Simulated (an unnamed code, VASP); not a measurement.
**Two plane-wave programs on As**

```
As
1.0
     1.87999    1.08541    3.32765
    -1.87999    1.08541    3.32765
     0.00000   -2.17082    3.32765
As
2
Direct
  0.76951 0.76951 0.76951
  0.23049 0.23049 0.23049
```

Alike in both runs: task single point; functional LDA; k mesh 5 × 5 × 5; occupations fermi-dirac, width 0.1 eV; no spin polarisation.

```csv
,VASP,unnamed code
version,VASP 6.6.1,unnamed code
potentials or method,"VASP PAW LDA potentials, release 64 (As), cutoff 500 eV","plane waves (420 eV) with PAW, scalar-relativistic"
valence electrons in the cell,10,30
```

The unnamed code gave:

| Item | Value |
| --- | --- |
| pressure (GPa) | -0.1 |
| traceless stress, the component that is largest in VASP (GPa) | -0.76 |

Q: Estimate VASP's values.

A: Pressure (GPa): 0.3; traceless stress, the component that is largest in VASP (GPa): -0.87.

LDA's correlation is that of Perdew and Zunger in VASP and of Perdew and Wang (1992) in the unnamed code. VASP's potentials hold 10 valence electrons a cell and the unnamed code's 30, so a difference there can come from the potentials and not from the codes.

Run times:

- unnamed code: 0.69 s of wall time on 2 threads of an Arm Neoverse V1, started by `dft run input.yaml --threads 2 --pin off --max-ram 5120MiB --backend cpu --events-out ev --progress --plain --runs-dir out`.

Each time is that of a single run on a host shared with other jobs, which can slow it. A run may also have computed things that aren't shown. The unnamed code was a development build. These times show the scale of the cost.
